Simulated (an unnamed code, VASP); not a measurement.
# One calculation of Tl2Cr, two programs

```
CELL_PARAMETERS angstrom
4.12315 0.00000 0.00000
-2.06157 3.57075 0.00000
0.00000 0.00000 4.45190
ATOMIC_POSITIONS crystal
Cr 0.00000 0.00000 0.00000
Tl 0.33333 0.66667 0.50000
Tl 0.66667 0.33333 0.50000
```

Alike in both runs: task relaxation of cell and atoms; functional PBE; k mesh 6 × 6 × 4; occupations gaussian, width 0.1 eV; collinear spin.

|  | VASP | unnamed code |
| --- | --- | --- |
| version | VASP 6.6.1 | unnamed code |
| potentials or method | VASP PAW PBE potentials, release 64 (Cr_pv, Tl_d) | scalar-relativistic, plane waves, PAW |
| plane-wave cutoff (eV) | 600 | 420 |
| valence electrons in the cell | 38 | 40 |

|  | VASP | unnamed code | unnamed code less VASP |
| --- | --- | --- | --- |
| gap on the k mesh at the Fermi level, each at its own relaxed structure (eV) | none | none | - |
| net moment per atom (μB) | 1.45 | 1.45 | 0.000 |
| size of the moment on the site where the two differ most (μB) | 3.98 | 4.13 | +0.151 |
| relaxed volume (Å³/atom) | 25.67 | 25.77 | +0.104 |
| relaxed length of the cell vector where the two differ most in proportion (Å) | 5.354 | 5.365 | +0.0105 |

Site moments also hang on the region over which each program counts them. A gap of «none» marks a metal or a gap that the smearing closes. VASP's potentials hold 38 valence electrons a cell and the unnamed code's 40, so a difference there can come from the potentials and not from the codes.

Neither program's run includes spin-orbit coupling. Noted on VASP's run: the volume moved by over 15 %.

How long it took:

- unnamed code: 80 s of wall time on 1 thread of an Arm Neoverse V1, started by `dft run input.yaml --threads 1 --pin off --max-ram 2560MiB --backend cpu --events-out ev --progress --plain --runs-dir out`.

Each time is that of a single run on a shared host, so it is rough. The unnamed code's time covers its whole relaxation, of 18 steps. The unnamed code was a development build. These times show the scale of the cost.
